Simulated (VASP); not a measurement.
# CoPtO2 (R-3m) in VASP: a series of runs, part 2 of 2

VASP 6.6.1.

### Step 3. Single point, PBE (10.32 Å³/atom)

This run uses another cell than the first one, of 10.32 Å³/atom.

Input file INCAR:

```
SYSTEM = CoPtO2
ALGO = Normal
EDIFF = 1E-6
ENCUT = 520
GGA = PE
ISIF = 2
ISMEAR = 0
LASPH = .TRUE.
LCHARG = .TRUE.
LELF = .TRUE.
LREAL = .FALSE.
LVHAR = .TRUE.
LWAVE = .FALSE.
NBANDS = 24
NELM = 80
PREC = Accurate
SIGMA = 0.05
```

Input file KPOINTS:

```
k-points
0
G
  14 14 14
  0 0 0
```

Input file POSCAR:

```
CoPtO2
1.0
    1.4151775541      0.8170531418      5.9485921950
   -1.4151775541      0.8170531418      5.9485921950
    0.0000000000     -1.6341062836      5.9485921950
Co Pt O
1 1 2
Direct
    0.5000000000      0.5000000000      0.5000000000
    0.0000000000      0.0000000000      0.0000000000
    0.8878374481      0.8878374481      0.8878374481
    0.1121625519      0.1121625519      0.1121625519
```

Potentials or basis: VASP PAW PBE potentials, release 64 (Co, Pt, O).

Command:

```
> cat potpaw_PBE.64/Co/POTCAR potpaw_PBE.64/Pt/POTCAR potpaw_PBE.64/O/POTCAR > POTCAR
> mpirun -np 1 vasp_std > vasp.out
```

OUTCAR:

```text
SYSTEM = CoPtO2
   EDIFF = 1E-6
   ENCUT = 520
   GGA = PE
   ISIF = 2
   ISMEAR = 0
   LASPH = .TRUE.
   LREAL = .FALSE.
   NELM = 80
   PREC = Accurate

 ion  position               nearest neighbor table
   1  0.500  0.500  0.500-   4 1.90   3 1.90   4 1.90   4 1.90   3 1.90   3 1.90
   2  0.000  0.000  0.000-   3 2.00   4 2.00
   3  0.888  0.888  0.888-   1 1.90   1 1.90   1 1.90   2 2.00
   4  0.112  0.112  0.112-   1 1.90   1 1.90   1 1.90   2 2.00

  LATTYP: Found a trigonal (rhomboedric) cell.
 ALAT       =     6.1689587816
 COS(alpha) =     0.8947485417

  Lattice vectors:

 A1 = (   1.4151775541,   0.8170531418,   5.9485921950)
 A2 = (  -1.4151775541,   0.8170531418,   5.9485921950)
 A3 = (   0.0000000000,  -1.6341062836,   5.9485921950)

Analysis of symmetry for initial positions (statically):
=====================================================================
 Subroutine PRICEL returns:
 Original cell was already a primitive cell.

 Routine SETGRP: Setting up the symmetry group for a
 trigonal (rhombohedral) supercell.

 Subroutine GETGRP returns: Found 12 space group operations
 (whereof 12 operations were pure point group operations)
 out of a pool of 12 trial point group operations.

The static configuration has the point symmetry D_3d.

Analysis of symmetry for dynamics (positions and initial velocities):
=====================================================================
 Subroutine PRICEL returns:
 Original cell was already a primitive cell.

 Routine SETGRP: Setting up the symmetry group for a
 trigonal (rhombohedral) supercell.

 Subroutine GETGRP returns: Found 12 space group operations
 (whereof 12 operations were pure point group operations)
 out of a pool of 12 trial point group operations.

The dynamic configuration has the point symmetry D_3d.

 Subroutine INISYM returns: Found 12 space group operations
 (whereof 12 operations are pure point group operations),
 and found     1 'primitive' translations

----------------------------------------------------------------------------------------

                                     Primitive cell

  volume of cell :      41.2693

  direct lattice vectors                    reciprocal lattice vectors
     1.415177554  0.817053142  5.948592195     0.353312557  0.203985100  0.056035667
    -1.415177554  0.817053142  5.948592195    -0.353312557  0.203985100  0.056035667
     0.000000000 -1.634106284  5.948592195     0.000000000 -0.407970200  0.056035667

  length of vectors
     6.168958782  6.168958782  6.168958782     0.411800534  0.411800534  0.411800534

  position of ions in fractional coordinates (direct lattice)
     0.500000000  0.500000000  0.500000000
     0.000000000  0.000000000  0.000000000
     0.887837448  0.887837448  0.887837448
     0.112162552  0.112162552  0.112162552

  ion indices of the primitive-cell ions
   primitive index   ion index
                 1           1
                 2           2
                 3           3
                 4           4

----------------------------------------------------------------------------------------

 KPOINTS: k-points

Automatic generation of k-mesh.
 Grid dimensions read from file:
 generate k-points for:   14   14   14

 Generating k-lattice:

  Cartesian coordinates                     Fractional coordinates (reciprocal lattice)
     0.025236611  0.014570364  0.004002548     0.071428571  0.000000000  0.000000000
    -0.025236611  0.014570364  0.004002548     0.000000000  0.071428571  0.000000000
     0.000000000 -0.029140729  0.004002548     0.000000000  0.000000000  0.071428571

  Length of vectors
     0.029414324  0.029414324  0.029414324

  Shift w.r.t. Gamma in fractional coordinates (k-lattice)
     0.000000000  0.000000000  0.000000000

 Subroutine IBZKPT returns following result:
 ===========================================

 Found    288 irreducible k-points:

 Following reciprocal coordinates:
            Coordinates               Weight
  0.000000  0.000000  0.000000      1.000000
  0.071429 -0.000000 -0.000000      6.000000
  0.142857 -0.000000 -0.000000      6.000000
  0.214286  0.000000  0.000000      6.000000
  0.285714 -0.000000  0.000000      6.000000
  0.357143  0.000000  0.000000      6.000000
[... 16 lines left out ...]
  0.214286  0.142857 -0.000000     12.000000
  0.285714  0.142857  0.000000     12.000000
 [... further k-points ...]
   k-points           NKPTS =    288   k-points in BZ     NKDIM =    288   number of bands    NBANDS=     24
   number of dos      NEDOS =    301   number of ions     NIONS =      4
   total plane-waves  NPLWV = 110592
   dimension x,y,z NGX =    48 NGY =   48 NGZ =   48
   dimension x,y,z NGXF=    96 NGYF=   96 NGZF=   96
   ions per type =               1   1   2
   NGX,Y,Z   is equivalent  to a cutoff of  12.94, 12.94, 12.94 a.u.
   NGXF,Y,Z  is equivalent  to a cutoff of  25.87, 25.87, 25.87 a.u.
 SYSTEM =  CoPtO2
   PREC   = accura    normal or accurate (medium, high low for compatibility)
   ISTART =      0    job   : 0-new  1-cont  2-samecut
   ICHARG =      2    charge: 1-file 2-atom 10-const
   ISPIN  =      1    spin polarized calculation?
   LNONCOLLINEAR =      F non collinear calculations
   LSORBIT =      F    spin-orbit coupling
   LASPH  =      T    aspherical Exc in radial PAW
   ENCUT  =  520.0 eV  38.22 Ry    6.18 a.u.  11.47 11.47 11.47*2*pi/ulx,y,z
   NELM   =     80;   NELMIN=  2; NELMDL= -5     # of ELM steps
   EDIFF  = 0.1E-05   stopping-criterion for ELM
   LREAL  =      F    real-space projection
   EDIFFG = 0.1E-04   stopping-criterion for IOM
   NSW    =      0    number of steps for IOM
   IBRION =     -1    ionic relax: 0-MD 1-quasi-New 2-CG
   NFREE  =      0    steps in history (QN), initial steepest desc. (CG)
   ISIF   =      2    stress and relaxation
   ISYM   =      2    0-nonsym 1-usesym 2-fastsym
   POTIM  = 0.5000    time-step for ionic-motion
   TEBEG  =    0.0;   TEEND  =   0.0 temperature during run
   PSTRESS=    0.0 pullay stress
   NELECT =      31.0000    total number of electrons
   NUPDOWN=      -1.0000    fix difference up-down
   EMIN   =  10.00;   EMAX   =-10.00  energy-range for DOS
   EFERMI =   0.00;   METHOD = LEGACY
   ISMEAR =     0;   SIGMA  =   0.05  broadening in eV -4-tet -1-fermi 0-gaus
   EFERMI_NEDOS =   21; number of points for ismear=-14 and -15
   IALGO  =     38    algorithm
   IMIX   =      4    mixing-type and parameters
     AMIX     =   0.40;   BMIX     =  1.00
     AMIX_MAG =   1.60;   BMIX_MAG =  1.00
  volume/ion in A,a.u.               =      10.32        69.62
  Fermi-wavevector in a.u.,A,eV,Ry     =   1.488172  2.812238 30.132228  2.214656
  Thomas-Fermi vector in A             =   2.601240
   LORBIT       =      0    0 simple, 1 ext, 2 COOP (PROOUT), +10 PAW based schemes
   GGA     = PE    functional components
   LHFCALC =     F    Hartree Fock is set to
   AEXX    =    0.0000 exact exchange contribution
   IVDW    =     0    specifies the selected vdW correction
   LEPSILON=     F    determine dielectric tensor
   LRPA    =     F    only Hartree local field effects (RPA)
 non-spin polarized calculation
 Gauss-broadening in eV      SIGMA  =   0.05
  energy-cutoff  :      520.00
  volume of cell :       41.27
 maximum number of plane-waves:      1130
 NGX is ok and might be reduce to    48
   NGX = 23   NGY = 23   NGZ = 23

 number of electron      30.9999998 magnetization

 Free energy of the ion-electron system (eV)
  ---------------------------------------------------
  ext. energy  EPLUGINS =         0.00000000
  ---------------------------------------------------
  free energy    TOTEN  =       -26.44053088 eV

  energy without entropy =      -26.43928457  energy(sigma->0) =      -26.43990772

 E-fermi :   8.8081     XC(G=0): -12.6509

 val. band max:        8.8003747953   @ k =  -0.3571  -0.3571   0.2143
 cond. band min:       8.8081576808   @ k =  -0.2143  -0.2857   0.1429
 fundamental gap:      0.0077828855
 Fermi energy:         8.8080802759

 k-point     1 :       0.0000    0.0000    0.0000
  band No.  band energies     occupation
      1     -12.8818      2.00000
      2     -11.0048      2.00000
      3      -0.9501      2.00000
      4       1.6102      2.00000
      5       2.2012      2.00000
      6       2.2012      2.00000
[... 637 lines left out ...]
     23      22.5376      0.00000
     24      23.0808      0.00000

 [... further k-points ...]

------------------------ aborting loop because EDIFF is reached ----------------------------------------

  FORCE on cell =-STRESS in cart. coord.  units (eV):
  Direction    XX          YY          ZZ          XY          YZ          ZX
  --------------------------------------------------------------------------------------
  -------------------------------------------------------------------------------------
  Total        1.1851274      1.1851274      1.3298435      0.0000000     -0.0000000      0.0000000
  in kB       46.0096496     46.0096496     51.6278981      0.0000000     -0.0000000      0.0000000
  external PRESSURE =      47.8823991 kB  Pullay stress =       0.0000000 kB

 VOLUME and BASIS-vectors are now :
 -----------------------------------------------------------------------------
  energy-cutoff  :      520.00
  volume of cell :       41.27
      direct lattice vectors                 reciprocal lattice vectors
     1.415177554  0.817053142  5.948592195     0.353312557  0.203985100  0.056035667
    -1.415177554  0.817053142  5.948592195    -0.353312557  0.203985100  0.056035667
     0.000000000 -1.634106284  5.948592195     0.000000000 -0.407970200  0.056035667

 POSITION                                       TOTAL-FORCE (eV/Angst)
 -----------------------------------------------------------------------------------
      0.00000      0.00000      8.92289         0.000000     -0.000000     -0.000000
      0.00000      0.00000      0.00000        -0.000000     -0.000000     -0.000000
      0.00000      0.00000     15.84415        -0.000000      0.000000      0.017770
      0.00000      0.00000      2.00163        -0.000000     -0.000000     -0.017770
 -----------------------------------------------------------------------------------
    total drift:                               -0.000000     -0.000000     -0.000000

  FREE ENERGIE OF THE ION-ELECTRON SYSTEM (eV)
  ---------------------------------------------------
  free  energy   TOTEN  =       -26.4405308803 eV

  energy  without entropy=      -26.4392845656  energy(sigma->0) =      -26.43990772
```

Run time: 9.5 min. Hardware: 1 thread of Intel Xeon 6975P-C (Granite Rapids), shared host; peak memory 0.55 GiB.

Results:

- Free energy: -26.4405 eV
- Pressure: 4.8 GPa
- Largest force: 0.018 eV/Å
- Band gap on the k mesh: zero (an odd number of electrons rules out a gap without spin polarisation)

Forces in eV/Å, atoms in the order of the input:
```
Co   0.000  0.000  0.000
Pt   0.000  0.000  0.000
O    0.000  0.000  0.018
O    0.000  0.000 -0.018
```

Stress tensor (GPa, compression positive):
```
4.60 0.00 0.00
0.00 4.60 0.00
0.00 0.00 5.16
```

Caveat: the cell stands under pressure; spin-orbit coupling is left out, which moves the levels of the heavy elements; an odd number of electrons without spin polarisation forces a metal; a magnetic or distorted state may lie lower; the run has no spin polarisation; semilocal functionals often make such compounds metallic where correlation or magnetic order opens a gap, which also shifts bond lengths. Spin polarisation is off, so any magnetic state and its effect on volume and gap are missing.

### Step 4. Single point, PBE

This run uses another cell than the first one, of 10.53 Å³/atom.

Input file INCAR:

```
SYSTEM = CoPtO2
  ALGO = Normal
  EDIFF = 1E-7
  ENCUT = 520
  GGA = PE
  ISIF = 2
  ISMEAR = 0
  LASPH = .True.
  LCHARG = .False.
  LREAL = .False.
  LWAVE = .False.
  NBANDS = 24
  NELM = 60
  PREC = Accurate
  SIGMA = 0.05
```

Input file KPOINTS:

```
k-points
0
Gamma
  14 14 14
  0 0 0
```

Input file POSCAR:

```
CoPtO2
1.0
    1.4270109420      0.8238851515      5.9697394704
   -1.4270109420      0.8238851515      5.9697394704
    0.0000000000     -1.6477703030      5.9697394704
Co Pt O
1 1 2
Direct
    0.5000000000      0.5000000000      0.5000000000
    0.0000000000      0.0000000000      0.0000000000
    0.8876551476      0.8876551476      0.8876551476
    0.1123448524      0.1123448524      0.1123448524
```

Command:

```
> cat potpaw_PBE.64/Co/POTCAR potpaw_PBE.64/Pt/POTCAR potpaw_PBE.64/O/POTCAR > POTCAR
> mpirun -np 1 vasp_std > vasp.out
```

Wall time 9.5 min (1 thread of Intel Xeon 6975P-C (Granite Rapids), shared host); peak memory 0.56 GiB.

The run converged. Its results:

| Property | Result |
| --- | --- |
| Free energy | -26.4541 eV |
| Pressure | 0.1 GPa |
| Largest force | 0.018 eV/Å |
| Band gap on the k mesh | zero (an odd number of electrons rules out a gap without spin polarisation) |

Forces on the atoms (eV/Å):
```
Co   0.000  0.000  0.000
Pt   0.000  0.000  0.000
O    0.000  0.000  0.018
O    0.000  0.000 -0.018
```

Stress tensor (GPa, compression positive):
```
-0.02  0.00  0.00
 0.00 -0.02  0.00
 0.00  0.00  0.41
```

Levels at points of the mesh, in eV from the Fermi level:
```tsv
k point	band 14	band 15	band 16	band 17	band 18	band 19
(0.00, 0.00, 0.00)	-1.70	-1.70	-1.57	1.70	1.70	2.54
(0.50, 0.00, 0.00)	-1.09	-0.18	0.86	1.10	1.17	2.36
(0.50, 0.50, 0.00)	-1.13	-0.18	0.00	1.58	1.98	2.37
(0.50, 0.50, 0.50)	-0.96	-0.88	-0.88	1.29	1.29	3.77
```

Caveat: spin-orbit coupling is left out, which moves the levels of the heavy elements; an odd number of electrons without spin polarisation forces a metal; a magnetic or distorted state may lie lower; the run has no spin polarisation; semilocal functionals often make such compounds metallic where correlation or magnetic order opens a gap, which also shifts bond lengths. Spin polarisation is off, so any magnetic state and its effect on volume and gap are missing.

### Step 5. Single point, PBE (10.74 Å³/atom)

This run uses another cell than the first one, of 10.74 Å³/atom.

Input file INCAR:

```
SYSTEM = CoPtO2
ALGO = Normal
EDIFF = 1E-6
ENCUT = 520
GGA = PE
ISIF = 2
ISMEAR = 0
LASPH = .True.
LCHARG = .False.
LREAL = .False.
LWAVE = .False.
NBANDS = 24
NELM = 80
PREC = Accurate
SIGMA = 0.05
```

KPOINTS is that of step 4.

Input file POSCAR:

```
CoPtO2
1.0
    1.4386853440      0.8306253706      5.9907130463
   -1.4386853440      0.8306253706      5.9907130463
    0.0000000000     -1.6612507412      5.9907130463
Co Pt O
1 1 2
Direct
    0.5000000000      0.5000000000      0.5000000000
    0.0000000000      0.0000000000      0.0000000000
    0.8874853175      0.8874853175      0.8874853175
    0.1125146825      0.1125146825      0.1125146825
```

Command:

```
> cat potpaw_PBE.64/Co/POTCAR potpaw_PBE.64/Pt/POTCAR potpaw_PBE.64/O/POTCAR > POTCAR
> mpirun -np 1 vasp_std > vasp.out
```

Run time: 8.5 min. Hardware: 1 thread of Intel Xeon 6975P-C (Granite Rapids), shared host; peak memory 0.57 GiB.

Results (log left out):

- Free energy: -26.4439 eV
- Pressure: -4.2 GPa
- Largest force: 0.019 eV/Å
- Band gap on the k mesh: zero (an odd number of electrons rules out a gap without spin polarisation)

Forces in eV/Å, atoms in the order of the input:
```
Co   0.000  0.000  0.000
Pt   0.000  0.000  0.000
O    0.000  0.000  0.019
O    0.000  0.000 -0.019
```

Stress tensor (GPa, compression positive):
```
-4.33  0.00  0.00
 0.00 -4.33  0.00
 0.00  0.00 -4.00
```

Levels at points of the mesh, in eV from the Fermi level:
| k point | band 13 | band 14 | band 15 | band 16 | band 17 | band 18 | band 19 | band 20 |
| --- | --- | --- | --- | --- | --- | --- | --- | --- |
| (0.00, 0.00, 0.00) | -1.93 | -1.64 | -1.64 | -1.48 | 1.69 | 1.69 | 2.48 | 5.42 |
| (0.50, 0.00, 0.00) | -1.28 | -1.06 | -0.18 | 0.84 | 1.07 | 1.18 | 2.40 | 6.61 |
| (0.50, 0.50, 0.00) | -1.27 | -1.10 | -0.18 | -0.01 | 1.57 | 1.93 | 2.42 | 7.23 |
| (0.50, 0.50, 0.50) | -1.82 | -0.90 | -0.84 | -0.84 | 1.29 | 1.29 | 3.73 | 4.34 |

Caveat: the cell stands under tension; spin-orbit coupling is left out, which moves the levels of the heavy elements; an odd number of electrons without spin polarisation forces a metal; a magnetic or distorted state may lie lower; the run has no spin polarisation; semilocal functionals often make such compounds metallic where correlation or magnetic order opens a gap, which also shifts bond lengths.

### Step 6. Single point, PBE (10.95 Å³/atom)

This run uses another cell than the first one, of 10.95 Å³/atom.

Input file INCAR:

```
ALGO     = Normal         # electronic algorithm
EDIFF    = 1E-7           # SCF threshold, eV
ENCUT    = 520            # plane-wave cutoff, eV
GGA      = PE             # functional
ISIF     = 2              # what is computed and relaxed
ISMEAR   = 0              # smearing method
LASPH    = True           # aspherical terms in the spheres
LCHARG   = False          # write CHGCAR
LREAL    = False          # projectors in reciprocal space
LWAVE    = False          # write WAVECAR
NBANDS   = 24             # bands
NELM     = 80             # most SCF steps
PREC     = Accurate       # precision mode
SIGMA    = 0.05           # smearing width, eV
```

Input file KPOINTS:

```
k-points
0
Gamma
  14 14 14
```

Input file POSCAR:

```
CoPtO2
1.0
    1.4503069367      0.8373351003      6.0106781757
   -1.4503069367      0.8373351003      6.0106781757
    0.0000000000     -1.6746702006      6.0106781757
Co Pt O
1 1 2
Direct
    0.5000000000      0.5000000000      0.5000000000
    0.0000000000      0.0000000000      0.0000000000
    0.8873156779      0.8873156779      0.8873156779
    0.1126843221      0.1126843221      0.1126843221
```

Potentials or basis: VASP PAW PBE potentials, release 64 (Co, Pt, O).

Command:

```
> cat potpaw_PBE.64/Co/POTCAR potpaw_PBE.64/Pt/POTCAR potpaw_PBE.64/O/POTCAR > POTCAR
> mpirun -np 1 vasp_std > vasp.out
```

Wall time 9.9 min (1 thread of Intel Xeon 6975P-C (Granite Rapids), shared host); peak memory 0.57 GiB.

It converged, with:

```
Free energy            : -26.4124 eV
Pressure               : -8.0 GPa
Largest force          : 0.022 eV/Å
Band gap on the k mesh : zero (an odd number of electrons rules out a gap without spin polarisation)
```

Forces in eV/Å, atoms in the order of the input:
```
Co   0.000  0.000  0.000
Pt   0.000  0.000  0.000
O    0.000  0.000  0.022
O    0.000  0.000 -0.022
```

Stress tensor (GPa, compression positive):
```
-8.05  0.00  0.00
 0.00 -8.05  0.00
 0.00  0.00 -7.82
```

Levels at points of the mesh, in eV from the Fermi level:
```
           k point  band 12  band 13  band 14  band 15  band 16  band 17  band 18  band 19  band 20  band 21
(0.00, 0.00, 0.00)    -1.86    -1.86    -1.59    -1.59    -1.40     1.68     1.68     2.43     5.43     8.49
(0.50, 0.00, 0.00)    -1.45    -1.23    -1.02    -0.19     0.82     1.05     1.18     2.45     6.48     9.69
(0.50, 0.50, 0.00)    -1.70    -1.23    -1.06    -0.19    -0.02     1.56     1.87     2.47     7.08     8.87
(0.50, 0.50, 0.50)    -1.75    -1.75    -0.84    -0.81    -0.81     1.29     1.29     3.70     4.33     8.49
```

Caveat: the cell stands under tension; spin-orbit coupling is left out, which moves the levels of the heavy elements; an odd number of electrons without spin polarisation forces a metal; a magnetic or distorted state may lie lower; the run has no spin polarisation; semilocal functionals often make such compounds metallic where correlation or magnetic order opens a gap, which also shifts bond lengths. Spin polarisation is off, so any magnetic state and its effect on volume and gap are missing.

### Step 7. Summary

| cell | gap on the mesh (eV) | pressure (GPa) | largest force (eV/Å) |
| --- | --- | --- | --- |
| a = 6.145 Å, angles 26.4°, 4 atoms, atomic positions A | none | 10.3 | 0.02 |
| a = 6.169 Å, angles 26.5°, 4 atoms, atomic positions A | none | 4.8 | 0.02 |
| a = 6.193 Å, angles 26.6°, 4 atoms, atomic positions A | none | 0.1 | 0.02 |
| a = 6.217 Å, angles 26.8°, 4 atoms, atomic positions A | none | -4.2 | 0.02 |
| a = 6.240 Å, angles 26.9°, 4 atoms, atomic positions B | none | -8.0 | 0.02 |

Alike in all rows: task single point; level PBE; potentials or basis VASP PAW PBE potentials, release 64 (Co, Pt, O); no spin polarisation; k mesh 14 × 14 × 14; cutoff (eV) 520; smearing gaussian 0.05 eV.

Caveats: spin-orbit coupling is left out, which moves the levels of the heavy elements; an odd number of electrons without spin polarisation forces a metal; a magnetic or distorted state may lie lower; the run has no spin polarisation; semilocal functionals often make such compounds metallic where correlation or magnetic order opens a gap, which also shifts bond lengths; the cell stands under pressure (at least some runs); the cell stands under tension (at least some runs).

Absolute energies hang on the potentials; compare differences alone.
